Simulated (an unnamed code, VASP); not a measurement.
# Two plane-wave programs on MnS

```
CELL_PARAMETERS angstrom
3.56871 0.00000 0.00000
-1.78435 3.09059 0.00000
0.00000 0.00000 3.48288
ATOMIC_POSITIONS crystal
Mn 0.00000 0.00000 0.00000
S 0.66667 0.33333 0.50000
```

Alike in both runs: task single point; functional PBE; k mesh 6 × 6 × 6; occupations gaussian, width 0.05 eV; collinear spin; Hubbard terms Mn d U = 7.0 eV.

|  | VASP | unnamed code |
| --- | --- | --- |
| version | VASP 6.6.1 | unnamed code |
| potentials or method | VASP PAW PBE potentials, release 64 (Mn_pv, S) | scalar-relativistic, plane waves, PAW |
| plane-wave cutoff (eV) | 500 | 420 |
| valence electrons in the cell | 19 | 21 |

|  | VASP | unnamed code | unnamed code less VASP |
| --- | --- | --- | --- |
| gap on the k mesh at the Fermi level (eV) | 0.41 | 0.56 | +0.146 |
| least direct gap on the mesh (eV) | 0.69 | 0.72 | +0.021 |
| pressure (GPa) | 0.6 | -0.9 | -1.49 |
| traceless stress, the component that is largest in VASP (GPa) | -6.93 | -6.96 | -0.026 |
| rms of the force components (eV/Å) | 0.000 | 0.107 | +0.1066 |
| net moment per atom (μB) | 2.50 | 1.50 | -1.000 |
| size of the moment on the site where the two differ most (μB) | 4.69 | 2.85 | -1.843 |

The net moments are unlike, so the other rows may belong to different states. Site moments also hang on the region over which each program counts them. The programs project onto different local orbitals, so the same U acts differently, and such runs can settle in different states. Atom by atom the forces differ by 0.107 eV/Å (rms over components). VASP's potentials hold 19 valence electrons a cell and the unnamed code's 21, so a difference there can come from the potentials and not from the codes. The unnamed code's warnings: symmetry narrowed by occupation matrices.

How long it took:

- unnamed code: 11 s of wall time on 2 threads of an Arm Neoverse V1, started by `dft run input.yaml --threads 2 --pin off --max-ram 3072MiB --backend cpu --events-out ev --progress --plain --runs-dir out`.

Each run was timed once on a host shared with other jobs, which can slow it. A time includes anything else that the run computed. The unnamed code was a development build. These times show the scale of the cost.
